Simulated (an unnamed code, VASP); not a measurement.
# One calculation of HfO2, two programs

```
CELL_PARAMETERS angstrom
3.60430 0.00000 0.00000
0.00000 3.60430 0.00000
0.00000 0.00000 5.26397
ATOMIC_POSITIONS crystal
Hf 0.50000 0.37515 0.50000
Hf 0.00000 0.00000 0.00000
O 0.00000 0.50000 0.69325
O 0.50000 0.00000 0.80675
O 0.50000 0.00000 0.30675
O 0.00000 0.50000 0.19325
```

Alike in both runs: task single point; functional PBE; k mesh 6 × 6 × 4; occupations gaussian, width 0.05 eV; no spin polarisation.

|  | VASP | unnamed code |
| --- | --- | --- |
| version | VASP 6.6.1 | unnamed code |
| potentials or method | VASP PAW PBE potentials, release 64 (Hf_pv, O) | scalar-relativistic, plane waves, PAW |
| plane-wave cutoff (eV) | 520 | 420 |
| valence electrons in the cell | 44 | 76 |

```csv
,VASP,unnamed code,unnamed code less VASP
gap on the k mesh at the Fermi level (eV),4.30,4.33,+0.027
least direct gap on the mesh (eV),4.30,4.33,+0.027
pressure (GPa),11.9,14.5,+2.66
"traceless stress, the component that is largest in VASP (GPa)",21.03,20.72,-0.317
rms of the force components (eV/Å),3.624,3.588,-0.0367
```

Atom by atom the forces differ by 0.048 eV/Å (rms over components). VASP's potentials hold 44 valence electrons a cell and the unnamed code's 76, so a difference there can come from the potentials and not from the codes.

Neither program's run includes spin-orbit coupling.

Cost of the runs:

|  | VASP | unnamed code |
| --- | --- | --- |
| wall time | not given | 6.8 s |
| run on | 1 core | 2 threads |
| processor | Intel Xeon 8259CL | Intel Xeon Platinum 8488C (Sapphire Rapids) |
| launch command | `mpirun -np 1 vasp_std > vasp.out` | `dft run input.yaml --threads 2 --pin off --max-ram 5120MiB --backend cpu --events-out ev --progress --plain --runs-dir out` |

Each time is that of a single run on a host shared with other jobs, which can slow it. A run may also have computed things that aren't shown. The unnamed code was a development build. These times show the scale of the cost.
